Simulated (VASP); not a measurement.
# Ba2BiSb2 (Immm) in VASP: notebook

The runs below take Ba2BiSb2 through relaxation of cell and atoms, single point, with PBEsol, r2SCAN.

Everything below comes from runs of VASP 6.6.1. Logs are shortened: lines on timing, memory, paths and dates and some standing lists are left out, and cuts for length are marked.

### Step 1. The cell of the first run

Symmetry: Immm, No. 71, orthorhombic system. The conventional cell has a = 4.803 Å, b = 7.688 Å, c = 9.900 Å, α = 90.00°, β = 90.00°, γ = 90.00°. Within 4.9 Å of Ba (site symmetry mm2) lie 6 Sb at 3.59 to 3.60 Å and 4 Bi at 3.67 to 4.42 Å and 7 Ba at 4.36 to 4.80 Å. Sb (site symmetry m2m) has 1 Sb at 3.10 Å and 2 Bi at 3.32 Å and 6 Ba at 3.59 to 3.60 Å within 4.1 Å. Bi (site symmetry mmm) has 4 Sb at 3.32 Å and 8 Ba at 3.67 to 4.42 Å within 4.5 Å.

### Step 2. Relaxation of cell and atoms, PBEsol

INCAR reads:

```
ALGO     = Normal         # electronic algorithm
EDIFF    = 1E-6           # SCF threshold, eV
EDIFFG   = -0.01          # ionic threshold
ENCUT    = 600            # plane-wave cutoff, eV
GGA      = PS             # functional
IBRION   = 2              # ionic algorithm
ISIF     = 3              # what is computed and relaxed
ISMEAR   = -1             # smearing method
LASPH    = True           # aspherical terms in the spheres
LCHARG   = False          # write CHGCAR
LREAL    = False          # projectors in reciprocal space
LWAVE    = False          # write WAVECAR
NELM     = 80             # most SCF steps
NSW      = 80             # ionic steps
PREC     = Accurate       # precision mode
SIGMA    = 0.1            # smearing width, eV
```

KPOINTS reads:

```
k-points
0
Gamma
  6 6 6
```

POSCAR reads:

```
Ba2BiSb2
1.0
   -2.4013000000      3.8439000000      4.9500000000
    2.4013000000     -3.8439000000      4.9500000000
    2.4013000000      3.8439000000     -4.9500000000
Ba Sb Bi
2 2 1
Direct
    0.7202100000      0.2202100000      0.5000000000
    0.2797900000      0.7797900000      0.5000000000
    0.7016000000      0.5000000000      0.2016000000
    0.2984000000      0.5000000000      0.7984000000
    0.0000000000      0.0000000000      0.0000000000
```

Potentials or basis: VASP PAW PBE potentials, release 64 (Ba_sv, Sb, Bi_d).

Launch:

```
$ cat potpaw_PBE.64/Ba_sv/POTCAR potpaw_PBE.64/Sb/POTCAR potpaw_PBE.64/Bi_d/POTCAR > POTCAR
$ mpirun -np 1 vasp_std > vasp.out
```

OUTCAR:

```text
EDIFF = 1E-6
   EDIFFG = -0.01
   ENCUT = 600
   GGA = PS
   IBRION = 2
   ISIF = 3
   ISMEAR = -1
   LASPH = True
   LREAL = False
   NELM = 80
   NSW = 80
   PREC = Accurate

 ion  position               nearest neighbor table
   1  0.720  0.220  0.500-   4 3.59   4 3.59   3 3.59   3 3.59   3 3.60   4 3.60   5 3.67   5 3.67
                             2 4.36   2 4.57   2 4.57   2 4.57   2 4.57
   2  0.280  0.780  0.500-   3 3.59   4 3.59   3 3.59   4 3.59   4 3.60   3 3.60   5 3.67   5 3.67
                             1 4.36   1 4.57   1 4.57   1 4.57   1 4.57
   3  0.702  0.500  0.202-   4 3.10   5 3.32   5 3.32   2 3.59   1 3.59   2 3.59   1 3.59   1 3.60
                             2 3.60
   4  0.298  0.500  0.798-   3 3.10   5 3.32   5 3.32   1 3.59   1 3.59   2 3.59   2 3.59   2 3.60
                             1 3.60
   5  0.000  0.000  0.000-   4 3.32   3 3.32   4 3.32   3 3.32   2 3.67   1 3.67   1 3.67   2 3.67

  LATTYP: Found a body centered orthorhombic cell.
 ALAT       =     4.8026000000
 B/A-ratio  =     1.6007579228
 C/A-ratio  =     2.0613834173

  Lattice vectors:

 A1 = (  -2.4013000000,   3.8439000000,   4.9500000000)
 A2 = (   2.4013000000,  -3.8439000000,   4.9500000000)
 A3 = (   2.4013000000,   3.8439000000,  -4.9500000000)

Analysis of symmetry for initial positions (statically):
=====================================================================
 Subroutine PRICEL returns:
 Original cell was already a primitive cell.

 Routine SETGRP: Setting up the symmetry group for a
 body centered orthorhombic supercell.

 Subroutine GETGRP returns: Found  8 space group operations
 (whereof  8 operations were pure point group operations)
 out of a pool of  8 trial point group operations.

The static configuration has the point symmetry D_2h.

Analysis of symmetry for dynamics (positions and initial velocities):
=====================================================================
 Subroutine PRICEL returns:
 Original cell was already a primitive cell.

 Routine SETGRP: Setting up the symmetry group for a
 body centered orthorhombic supercell.

 Subroutine GETGRP returns: Found  8 space group operations
 (whereof  8 operations were pure point group operations)
 out of a pool of  8 trial point group operations.

The dynamic configuration has the point symmetry D_2h.

 Subroutine INISYM returns: Found  8 space group operations
 (whereof  8 operations are pure point group operations),
 and found     1 'primitive' translations

----------------------------------------------------------------------------------------

                                     Primitive cell

  volume of cell :     182.7611

  direct lattice vectors                    reciprocal lattice vectors
    -2.401300000  3.843900000  4.950000000     0.000000000  0.130076225  0.101010101
     2.401300000 -3.843900000  4.950000000     0.208220547  0.000000000  0.101010101
     2.401300000  3.843900000 -4.950000000     0.208220547  0.130076225  0.000000000

  length of vectors
     6.711505710  6.711505710  6.711505710     0.164690208  0.231427822  0.245510938

  position of ions in fractional coordinates (direct lattice)
     0.720210000  0.220210000  0.500000000
     0.279790000  0.779790000  0.500000000
     0.701600000  0.500000000  0.201600000
     0.298400000  0.500000000  0.798400000
     0.000000000  0.000000000  0.000000000

  ion indices of the primitive-cell ions
   primitive index   ion index
                 1           1
                 2           2
                 3           3
                 4           4
                 5           5

----------------------------------------------------------------------------------------

 KPOINTS: k-points

Automatic generation of k-mesh.
 Grid dimensions read from file:
 generate k-points for:    6    6    6

 Generating k-lattice:

  Cartesian coordinates                     Fractional coordinates (reciprocal lattice)
     0.000000000  0.021679371  0.016835017     0.166666667  0.000000000  0.000000000
     0.034703425  0.000000000  0.016835017    -0.000000000  0.166666667  0.000000000
     0.034703425  0.021679371  0.000000000    -0.000000000  0.000000000  0.166666667

  Length of vectors
     0.027448368  0.038571304  0.040918490

  Shift w.r.t. Gamma in fractional coordinates (k-lattice)
     0.000000000  0.000000000  0.000000000

 Subroutine IBZKPT returns following result:
 ===========================================

 Found     46 irreducible k-points:

 Following reciprocal coordinates:
            Coordinates               Weight
  0.000000  0.000000  0.000000      1.000000
  0.166667  0.000000  0.000000      4.000000
  0.333333  0.000000  0.000000      4.000000
  0.500000  0.000000  0.000000      2.000000
 -0.000000  0.166667  0.000000      4.000000
  0.166667  0.166667  0.000000      8.000000
[... 16 lines left out ...]
 -0.166667  0.166667  0.166667      2.000000
  0.166667  0.333333  0.166667      4.000000
 [... further k-points ...]
   k-points           NKPTS =     46   k-points in BZ     NKDIM =     46   number of bands    NBANDS=     27
   number of dos      NEDOS =    301   number of ions     NIONS =      5
   total plane-waves  NPLWV = 157464
   dimension x,y,z NGX =    54 NGY =   54 NGZ =   54
   dimension x,y,z NGXF=   108 NGYF=  108 NGZF=  108
   ions per type =               2   2   1
   NGX,Y,Z   is equivalent  to a cutoff of  13.38, 13.38, 13.38 a.u.
   NGXF,Y,Z  is equivalent  to a cutoff of  26.75, 26.75, 26.75 a.u.
 SYSTEM =  unknown system
   PREC   = accura    normal or accurate (medium, high low for compatibility)
   ISTART =      0    job   : 0-new  1-cont  2-samecut
   ICHARG =      2    charge: 1-file 2-atom 10-const
   ISPIN  =      1    spin polarized calculation?
   LNONCOLLINEAR =      F non collinear calculations
   LSORBIT =      F    spin-orbit coupling
   LASPH  =      T    aspherical Exc in radial PAW
   ENCUT  =  600.0 eV  44.10 Ry    6.64 a.u.  13.40 13.40 13.40*2*pi/ulx,y,z
   NELM   =     80;   NELMIN=  2; NELMDL= -5     # of ELM steps
   EDIFF  = 0.1E-05   stopping-criterion for ELM
   LREAL  =      F    real-space projection
   EDIFFG = -.1E-01   stopping-criterion for IOM
   NSW    =     80    number of steps for IOM
   IBRION =      2    ionic relax: 0-MD 1-quasi-New 2-CG
   NFREE  =      1    steps in history (QN), initial steepest desc. (CG)
   ISIF   =      3    stress and relaxation
   ISYM   =      2    0-nonsym 1-usesym 2-fastsym
   POTIM  = 0.5000    time-step for ionic-motion
   TEBEG  =    0.0;   TEEND  =   0.0 temperature during run
   PSTRESS=    0.0 pullay stress
   NELECT =      45.0000    total number of electrons
   NUPDOWN=      -1.0000    fix difference up-down
   EMIN   =  10.00;   EMAX   =-10.00  energy-range for DOS
   EFERMI =   0.00;   METHOD = LEGACY
   ISMEAR =    -1;   SIGMA  =   0.10  broadening in eV -4-tet -1-fermi 0-gaus
   EFERMI_NEDOS =   21; number of points for ismear=-14 and -15
   IALGO  =     38    algorithm
   IMIX   =      4    mixing-type and parameters
     AMIX     =   0.40;   BMIX     =  1.00
     AMIX_MAG =   1.60;   BMIX_MAG =  1.00
  volume/ion in A,a.u.               =      36.55       246.67
  Fermi-wavevector in a.u.,A,eV,Ry     =   1.026088  1.939024 14.324972  1.052856
  Thomas-Fermi vector in A             =   2.159962
   LORBIT       =      0    0 simple, 1 ext, 2 COOP (PROOUT), +10 PAW based schemes
   GGA     = PS    functional components
   LHFCALC =     F    Hartree Fock is set to
   AEXX    =    0.0000 exact exchange contribution
   IVDW    =     0    specifies the selected vdW correction
   LEPSILON=     F    determine dielectric tensor
   LRPA    =     F    only Hartree local field effects (RPA)
 conjugate gradient relaxation of ions
 non-spin polarized calculation
  energy-cutoff  :      600.00
  volume of cell :      182.76
 maximum number of plane-waves:      6125
 NGX is ok and might be reduce to    54

--------------------------------------- Ionic step        1  -------------------------------------------

 number of electron      45.0000003 magnetization

 Free energy of the ion-electron system (eV)
  ---------------------------------------------------
  ext. energy  EPLUGINS =         0.00000000
  ---------------------------------------------------
  free energy    TOTEN  =       -22.03108834 eV

  energy without entropy =      -21.95884105  energy(sigma->0) =      -21.99496469

------------------------ aborting loop because EDIFF is reached ----------------------------------------

  FORCE on cell =-STRESS in cart. coord.  units (eV):
  Direction    XX          YY          ZZ          XY          YZ          ZX
  --------------------------------------------------------------------------------------
  -------------------------------------------------------------------------------------
  Total       -1.0570799     -1.7550876      0.1833781      0.0000000      0.0000000      0.0000000
  in kB       -9.2669051    -15.3859984      1.6075868      0.0000000      0.0000000      0.0000000
  external PRESSURE =      -7.6817722 kB  Pullay stress =       0.0000000 kB
[... 98 lines left out ...]
  FREE ENERGIE OF THE ION-ELECTRON SYSTEM (eV)
  ---------------------------------------------------
  free  energy   TOTEN  =       -22.0534348956 eV

  energy  without entropy=      -21.9841015204  energy(sigma->0) =      -22.01876821

[... ionic steps 4 to 8 ...]

--------------------------------------- Ionic step        9  -------------------------------------------

 number of electron      44.9999999 magnetization

------------------------ aborting loop because EDIFF is reached ----------------------------------------

  FORCE on cell =-STRESS in cart. coord.  units (eV):
  Direction    XX          YY          ZZ          XY          YZ          ZX
  --------------------------------------------------------------------------------------
  -------------------------------------------------------------------------------------
  Total       -0.0220144      0.0110863      0.0292391      0.0000000      0.0000000      0.0000000
  in kB       -0.1971123      0.0992645      0.2618009      0.0000000      0.0000000      0.0000000
  external PRESSURE =       0.0546510 kB  Pullay stress =       0.0000000 kB
[... 63 lines left out ...]
  energy  without entropy=      -21.9894364125  energy(sigma->0) =      -22.02429894

--------------------------------------- Ionic step       11  -------------------------------------------

 number of electron      44.9999998 magnetization

 Free energy of the ion-electron system (eV)
  ---------------------------------------------------
  ext. energy  EPLUGINS =         0.00000000
  ---------------------------------------------------
  free energy    TOTEN  =       -22.05921240 eV

  energy without entropy =      -21.98955254  energy(sigma->0) =      -22.02438247

 E-fermi :   4.8557     XC(G=0):  -9.3140

 val. band max:        4.8464956050   @ k =  -0.3333  -0.3333   0.1667
 cond. band min:       4.8787372476   @ k =   0.3333   0.1667   0.0000
 fundamental gap:      0.0322416425
 Fermi energy:         4.8557267167

 k-point     1 :       0.0000    0.0000    0.0000
  band No.  band energies     occupation
      1     -23.1146      2.00000
      2     -23.0736      2.00000
      3     -17.7634      2.00000
      4     -17.7617      2.00000
      5     -17.6366      2.00000
      6     -17.6235      2.00000
[... 709 lines left out ...]
     26       7.6454      0.00000
     27       8.1896      0.00000

 [... further k-points ...]

------------------------ aborting loop because EDIFF is reached ----------------------------------------

  FORCE on cell =-STRESS in cart. coord.  units (eV):
  Direction    XX          YY          ZZ          XY          YZ          ZX
  --------------------------------------------------------------------------------------
  -------------------------------------------------------------------------------------
  Total       -0.0201473     -0.0040967     -0.0227805      0.0000000      0.0000000      0.0000000
  in kB       -0.1803168     -0.0366653     -0.2038842      0.0000000      0.0000000      0.0000000
  external PRESSURE =      -0.1402887 kB  Pullay stress =       0.0000000 kB
[... 20 lines left out ...]
  FREE ENERGIE OF THE ION-ELECTRON SYSTEM (eV)
  ---------------------------------------------------
  free  energy   TOTEN  =       -22.0592124028 eV

  energy  without entropy=      -21.9895525357  energy(sigma->0) =      -22.02438247

 reached required accuracy - stopping structural energy minimisation
```

It took 60 min on 1 thread of Intel Xeon 8259CL, shared host; peak memory 0.63 GiB.

What came out:

```yaml
Free_energy: -22.0592 eV
Relaxed_volume: 35.80 Å³/atom
Relaxed_cell: a = 6.681 Å, b = 6.681 Å, c = 6.681 Å, α = 137.90°, β = 112.03°, γ = 83.28°
Space_group_after_relaxing_to_0.1_Å: Immm (No. 71)
Energy_gained_by_relaxing: 5.6 meV/atom
Ionic_steps: 11
Pressure_after_relaxing: 0.0 GPa
Band_gap_on_the_k_mesh: zero (an odd number of electrons rules out a gap without spin polarisation)
```

Forces in eV/Å, atoms in the order of the input:
```
Ba   0.000  0.000 -0.001
Ba   0.000  0.000  0.001
Sb   0.000  0.002  0.000
Sb   0.000 -0.002  0.000
Bi   0.000  0.000  0.000
```

The path:
```csv
step,energy change (eV),largest force (eV/Å),pressure (GPa),volume (Å³)
1,0.0000,0.0604,-0.77,182.76
2,-0.0223,0.0589,0.20,178.15
3,-0.0223,0.0588,0.26,177.86
4,-0.0260,0.0459,0.06,178.76
5,-0.0263,0.0409,-0.02,179.12
6,-0.0268,0.0307,-0.02,179.09
7,-0.0276,0.0345,0.00,179.00
8,-0.0271,0.0485,0.02,178.80
9,-0.0278,0.0377,0.01,178.94
10,-0.0281,0.0161,-0.01,178.98
11,-0.0281,0.0021,-0.01,179.02
```

Final structure:
```
Ba Sb Bi
1.0
    -2.39970    3.73487    4.99342
     2.39970   -3.73487    4.99342
     2.39970    3.73487   -4.99342
Ba Sb Bi
2 2 1
Direct
  0.71808 0.21808 0.50000
  0.28192 0.78192 0.50000
  0.70464 0.50000 0.20464
  0.29536 0.50000 0.79536
  0.00000 0.00000 0.00000
```

Levels at points of the mesh, in eV from the Fermi level:
| k point | band 20 | band 21 | band 22 | band 23 | band 24 | band 25 |
| --- | --- | --- | --- | --- | --- | --- |
| (0.00, 0.00, 0.00) | -1.75 | -0.90 | -0.80 | -0.63 | 0.13 | 1.17 |
| (0.50, 0.00, 0.00) | -2.27 | -1.54 | -0.20 | 0.16 | 0.82 | 1.63 |
| (0.00, 0.50, 0.00) | -1.69 | -1.50 | -1.38 | 1.26 | 1.94 | 1.98 |
| (0.50, 0.50, 0.00) | -1.84 | -1.63 | -1.48 | -0.73 | 0.85 | 2.14 |
| (0.50, 0.50, 0.50) | -1.34 | -0.38 | -0.23 | -0.03 | 0.27 | 0.93 |

Caveat: the PAW data sets were made with another functional, which shifts forces and pressure a little; spin-orbit coupling is left out, which moves the levels of the heavy elements.

[end of part 1 of 2]

The gap in the log of VASP goes by the Fermi energy; the results here count the filled bands.